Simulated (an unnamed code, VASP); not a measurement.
**One calculation of TiTl3, two programs**

The input INCAR:

```
ALGO     = Normal         # electronic algorithm
EDIFF    = 1E-7           # SCF threshold, eV
ENCUT    = 520            # plane-wave cutoff, eV
GGA      = PE             # functional
ISIF     = 2              # what is computed and relaxed
ISMEAR   = 0              # smearing method
LASPH    = T              # aspherical terms in the spheres
LCHARG   = T              # write CHGCAR
LELF     = T              # ELF
LREAL    = F              # projectors in reciprocal space
LVHAR    = T            
LWAVE    = F              # write WAVECAR
NBANDS   = 34             # bands
NELM     = 60             # most SCF steps
PREC     = Accurate       # precision mode
SIGMA    = 0.1            # smearing width, eV
```

KPOINTS

```
k-points
0
Gamma
  6 6 6
```

The input POSCAR:

```
TiTl3
1.0
   -2.2533368921      2.2533368921      5.0334278629
    2.2533368921     -2.2533368921      5.0334278629
    2.2533368921      2.2533368921     -5.0334278629
Ti Tl
1 3
Direct
    0.0000000000      0.0000000000      0.0000000000
    0.5000000000      0.5000000000      0.0000000000
    0.2500000000      0.7500000000      0.5000000000
    0.7500000000      0.2500000000      0.5000000000
```

Input for the unnamed code:

```yaml
crystal:
  lattice:
    - [-2.2533368921, 2.2533368921, 5.0334278629]
    - [2.2533368921, -2.2533368921, 5.0334278629]
    - [2.2533368921, 2.2533368921, -5.0334278629]
  atoms:
    - { symbol: Ti, position: [0.0, 0.0, 0.0] }
    - { symbol: Tl, position: [0.5, 0.5, 0.0] }
    - { symbol: Tl, position: [0.25, 0.75, 0.5] }
    - { symbol: Tl, position: [0.75, 0.25, 0.5] }
basis:
  ecutwfc: 420
kpoints:
  mp_grid: { grid: [6, 6, 6] }
hamiltonian:
  xc: pbe
scf:
  occupations: { method: gaussian, width: 0.1 }
  lower_state_search: "off"
output:
  forces: true
  stress: true
  eigenvalues: true
```

Alike in both runs: task single point; functional PBE; k mesh 6 × 6 × 6; occupations gaussian, width 0.1 eV; no spin polarisation.

|  | VASP | unnamed code |
| --- | --- | --- |
| version | VASP 6.6.1 | unnamed code |
| potentials or method | VASP PAW PBE potentials, release 64 (Ti_sv, Tl_d) | scalar-relativistic, plane waves, PAW |
| plane-wave cutoff (eV) | 520 | 420 |
| valence electrons in the cell | 51 | 51 |

|  | VASP | unnamed code | unnamed code less VASP |
| --- | --- | --- | --- |
| gap on the k mesh at the Fermi level (eV) | none | none | - |
| pressure (GPa) | -2.6 | -2.5 | +0.03 |
| traceless stress, the component that is largest in VASP (GPa) | 0.78 | 0.78 | +0.002 |

A gap of «none» marks a metal or a gap that the smearing closes.

Neither program's run includes spin-orbit coupling.

Time and hardware:

- unnamed code: 4.3 s of wall time on 1 thread of an Intel Xeon Platinum 8488C (Sapphire Rapids), started by `dft run input.yaml --threads 1 --pin off --max-ram 2560MiB --backend cpu --events-out ev --progress --plain --runs-dir out`.

Each run was timed once on a host shared with other jobs, which can slow it. A time includes anything else that the run computed. The unnamed code was a development build.
